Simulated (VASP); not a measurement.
Write the native input for VASP 6.6.1 that does the following.

| Property | Result |
| --- | --- |
| Task | single point |
| Functional | PBEsol |
| Potentials or basis | VASP PAW PBE potentials, release 64 (Ga_d, N) |
| Cutoff | 520 eV |
| k mesh | 10 × 10 × 10 |
| Occupations | gaussian, width 0.05 eV |
| Spin | no spin polarisation |
| Dipole correction | no |
| Further INCAR settings | ALGO = Normal; EDIFF = 1e-07; NBANDS = 16 |

The structure of GaN lies in POSCAR:

```
GaN
1.0
    0.0000000000      2.2535006075      2.2535006075
    2.2535006075      0.0000000000      2.2535006075
    2.2535006075      2.2535006075      0.0000000000
Ga N
1 1
Direct
    0.0665631061      0.0665631061     -0.1136303298
    0.7500000000      0.7500000000      0.7500000000
```

This cell differs from its parent crystal: atom 1 (Ga) moved by (-0.150, +0.300) A along [1 1 0] and z.

These files were run (other wordings do the same):

INCAR

```
  PREC = Accurate
  ENCUT = 520
  EDIFF = 1E-7
  ISMEAR = 0
  SIGMA = 0.05
  LREAL = False
  LASPH = True
  NELM = 60
  ALGO = Normal
  ISIF = 2
  LWAVE = False
  LCHARG = True
  GGA = PS
  LELF = True
  LVHAR = True
  NBANDS = 16
```

KPOINTS

```
regular mesh
0
Gamma
  10 10 10
```

Potentials or basis: VASP PAW PBE potentials, release 64 (Ga_d, N).

Command:

```bash
$ cat potpaw_PBE.64/Ga_d/POTCAR potpaw_PBE.64/N/POTCAR > POTCAR
$ mpirun -np 1 vasp_std > vasp.out
```

It gave:

```json
{"Pressure": "6.9 GPa", "Largest force": "2.881 eV/Å", "Band gap on the k mesh": "1.39 eV, direct"}
```

Caveat: the cell differs from its parent crystal (atom 1 (Ga) moved by (-0.150, +0.300) A along [1 1 0] and z); the PAW data sets were made with another functional, which shifts forces and pressure a little.

It took 40 s on 1 thread of Intel(R) Xeon(R) 6975P-C (Granite Rapids) (shared host), peak memory 0.22 GiB.
